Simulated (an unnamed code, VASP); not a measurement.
**Pt in VASP and in the unnamed code**

File INCAR:

```
SYSTEM = Pt
  ALGO = Normal
  EDIFF = 1E-7
  EDIFFG = -0.01
  ENCUT = 600
  GGA = CA
  IBRION = 2
  ISIF = 3
  ISMEAR = -1
  LASPH = .TRUE.
  LCHARG = .FALSE.
  LDAU = .TRUE.
  LDAUJ = 0
  LDAUL = 2
  LDAUPRINT = 1
  LDAUTYPE = 2
  LDAUU = 3.5
  LMAXMIX = 4
  LREAL = .FALSE.
  LWAVE = .FALSE.
  NELM = 150
  NSW = 80
  PREC = Accurate
  SIGMA = 0.15
```

KPOINTS

```
k-points
0
G
  12 12 12
  0 0 0
```

File POSCAR:

```
Pt
1.0
    0.0000000000      2.1123154918      2.1123154918
    2.1123154918      0.0000000000      2.1123154918
    2.1123154918      2.1123154918      0.0000000000
Pt
1
Direct
    0.0000000000      0.0000000000      0.0000000000
```

Contents of input.yaml:

```yaml
crystal:
  lattice:
    - [0.0, 2.1123154918, 2.1123154918]
    - [2.1123154918, 0.0, 2.1123154918]
    - [2.1123154918, 2.1123154918, 0.0]
  atoms:
    - { symbol: Pt, position: [0.0, 0.0, 0.0] }
kpoints:
  mp_grid: { grid: [12, 12, 12] }
scf:
  occupations: { method: fermi_dirac, width: 0.15 }
  algorithm: density_mixing
hamiltonian:
  xc: lda
  pseudopotentials: { kind: all_electron, datasets: crystal }
  hubbard:
    sites: [{ species: Pt, l: d, u_eff: 3.5 }]
    double_counting: fll
    projectors: augmentation-sphere
output:
  forces: true
  stress: true
relax:
  f_tol: 0.01
  max_steps: 60
  cell: {}
```

Alike in both runs: task relaxation of cell and atoms; functional LDA; k mesh 12 × 12 × 12; occupations fermi-dirac, width 0.15 eV; no spin polarisation; Hubbard terms Pt d U = 3.5 eV.

|  | VASP | unnamed code |
| --- | --- | --- |
| version | VASP 6.6.1 | unnamed code |
| potentials or method | VASP PAW LDA potentials, release 64 (Pt), cutoff 600 eV | all-electron PAW datasets made for the crystal |

VASP gave:

```
relaxed volume (Å³/atom)                                     : 14.19
relaxed cell length with the largest relative difference (Å) : 2.717
```

Q: Which values does the unnamed code return?

A: Relaxed volume (Å³/atom): 14.43; relaxed cell length with the largest relative difference (Å): 2.733.

LDA's correlation is that of Perdew and Zunger in VASP and of Perdew and Wang (1992) in the unnamed code. The programs project onto different local orbitals, so the same U acts differently, and such runs can settle in different states. The unnamed code ran all-electron here, and VASP with PAW potentials.

Spin-orbit coupling is off throughout. Noted on VASP's run: the volume moved by over 15 %.

Time and hardware:

- unnamed code: 12 s of wall time on 1 thread of an Intel Xeon Platinum 8488C (Sapphire Rapids), started by `dft run input.yaml --threads 1 --pin off --max-ram 2560MiB --backend cpu --events-out ev --progress --plain --runs-dir out`.

Each time is that of a single run on a shared host, so it is rough. The unnamed code's time covers its whole relaxation, of 6 steps. The unnamed code was a development build. These times show the scale of the cost.
